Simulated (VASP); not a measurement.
KTaO3:

```
K Ta O
1.0
     3.99013    0.00000    0.00000
     0.00000    3.99013    0.00000
     0.00000    0.00000    3.99013
K Ta O
1 1 3
Cartesian
  1.9951 1.9951 1.9951
  0.0000 0.0000 0.0000
  1.9951 0.0000 0.0000
  0.0000 1.9951 0.0000
  0.0000 0.0000 1.9951
```

Base run:

| Item | Value |
| --- | --- |
| Program | VASP 6.6.1 |
| Functional | PBEsol |
| Potentials or basis | VASP PAW PBE potentials, release 64 (K_sv, Ta_pv, O) |
| Cutoff | 600 eV |
| k mesh | 4 × 4 × 4 |
| Occupations | gaussian, width 0.01 eV |
| Spin | no spin polarisation |

Its results: band gap on the k mesh 2.06 eV (least direct gap 2.69 eV); pressure -0.1 GPa.

Task: The run is repeated on the same cell with these changes: k mesh from 4 × 4 × 4 to 3 × 3 × 3. What comes out?

Result: Band gap on the k mesh 2.30 eV (least direct gap 2.63 eV); pressure 0.1 GPa.

Caveats: some runs use coarse meshes; the PAW data sets were made with another functional, which shifts forces and pressure a little; spin-orbit coupling is left out, which moves the levels of the heavy elements; an odd mesh through Γ misses points on the zone boundary, where band edges can lie (at least some runs).

Time and hardware: of two timed runs behind this (PBEsol single point; inputs of 5 atoms), the shorter needed 16 s of wall time and the longer 30 s, on one MPI rank of Intel Xeon 8259CL. Launch command: `mpirun -np 1 vasp_std > vasp.out`. The hosts were shared with other jobs.
